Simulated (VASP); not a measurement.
Set up this calculation in VASP 6.6.1, as the native input.

* Task: single point
* Functional: r2SCAN
* Potentials or basis: VASP PAW PBE potentials, release 64 (Ta_pv, N)
* Cutoff: 520 eV
* k mesh: 18 × 18 × 10
* Occupations: gaussian, width 0.1 eV
* Spin: no spin polarisation
* Dipole correction: no
* Further INCAR settings: ALGO = Normal; EDIFF = 1e-07; NBANDS = 24

Crystal: TaN.

```
Ta N
1.0
     3.22849    0.00000    0.00000
    -1.61425    2.79596    0.00000
     0.00000    0.00000    5.94869
Ta N
2 2
Cartesian
  0.0000 1.8640 0.1621
  1.6142 0.9320 3.1364
  0.0000 1.8640 2.1282
  1.6142 0.9320 5.1025
```

This cell differs from its parent crystal: biaxial strain in the a-b plane: +3.0 %, then relaxed in part.

These files were run (other wordings do the same):

POSCAR

```
TaN
1.0
    3.2284926489      0.0000000000      0.0000000000
   -1.6142463244      2.7959566499      0.0000000000
    0.0000000000      0.0000000000      5.9486922883
Ta N
2 2
Direct
    0.3333333333      0.6666666667      0.0272453897
    0.6666666667      0.3333333333      0.5272453897
    0.3333333333      0.6666666667      0.3577546103
    0.6666666667      0.3333333333      0.8577546103
```

INCAR.step1

```
PREC = Accurate ; ENCUT = 520
ISMEAR = 0 ; SIGMA = 0.1
LREAL = False ; LASPH = True
NELM = 60 ; NBANDS = 24
GGA = PE ; ALGO = Normal
EDIFF = 1E-4 ; LWAVE = True
LCHARG = False
```

INCAR.step2

```
PREC = Accurate ; ENCUT = 520
EDIFF = 1E-7 ; ISMEAR = 0
SIGMA = 0.1 ; LREAL = False
LASPH = True ; NELM = 60
ALGO = Normal ; ISIF = 2
LWAVE = False ; LCHARG = False
METAGGA = R2SCAN ; LMIXTAU = True
NBANDS = 24 ; ISTART = 1
```

KPOINTS

```
Automatic mesh
0
Gamma
  18 18 10
```

Potentials or basis: VASP PAW PBE potentials, release 64 (Ta_pv, N).

The run is started by

```console
$ cat potpaw_PBE.64/Ta_pv/POTCAR potpaw_PBE.64/N/POTCAR > POTCAR
$ cp INCAR.step1 INCAR
$ mpirun -np 1 vasp_std > vasp.out
$ cp INCAR.step2 INCAR
$ mpirun -np 1 vasp_std > vasp.out
```

It gave:

```yaml
Pressure: -5.5 GPa
Largest_force: 0.042 eV/Å
Band_gap_on_the_k_mesh: zero (bands 16 and 17 overlap by 0.66 eV)
```

Caveat: the cell differs from its parent crystal (biaxial strain in the a-b plane: +3.0 %, then relaxed in part); the stress differs along the axes, from -9 to 2 GPa; the PAW data sets were made with another functional, which shifts forces and pressure a little; spin-orbit coupling is left out, which moves the levels of the heavy elements.

Wall time 6.1 min on 1 thread of Intel(R) Xeon(R) 6975P-C (Granite Rapids), with other jobs on the host, peak memory 0.35 GiB.
